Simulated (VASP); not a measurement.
A run of VASP 6.6.1 is set up as follows.

Contents of INCAR:

```
PREC = Accurate ; ENCUT = 600
EDIFF = 1E-6 ; ISMEAR = -1
SIGMA = 0.02 ; LREAL = False
LASPH = True ; NELM = 120
ALGO = Normal ; ISIF = 2
LWAVE = False ; LCHARG = False
GGA = PE ; NBANDS = 16
GGA_COMPAT = False
```

The input KPOINTS:

```
Automatic mesh
0
Gamma
  4 4 4
```

Contents of POSCAR:

```
BeSiSb2
1.0
    4.1218505787      0.0000000000      0.0000000000
    0.0000000000      4.1218505787      0.0000000000
    0.0000000000      0.0000000000      5.7792125658
Be Sb Si
1 2 1
Direct
    0.0000000000      0.0000000000      0.0000000000
    0.0000000000      0.5000000000      0.2262088290
    0.5000000000      0.0000000000      0.7737911710
    0.5000000000      0.5000000000      0.5000000000
```

Potentials or basis: VASP PAW PBE potentials, release 64 (Be, Sb, Si).

The run is started by

```console
$ cat potpaw_PBE.64/Be/POTCAR potpaw_PBE.64/Sb/POTCAR potpaw_PBE.64/Si/POTCAR > POTCAR
$ mpirun -np 1 vasp_std > vasp.out
```

(1) What does it give for the band gap on the k mesh?

(2) What does it give for the largest force?

## Answers

(1) zero (bands 8 and 9 overlap by 0.08 eV).

(2) 0.254 eV/Å.

Caveat: the k points lie up to 0.38 Å⁻¹ apart; semilocal functionals underestimate gaps, and a narrow one can read as zero; spin-orbit coupling is left out, which moves the levels of the heavy elements.

The PBE single point behind this (4 atoms in its input) took 17 s (wall time) on one MPI rank of Intel Xeon (Emerald Rapids). The host was shared with other jobs.
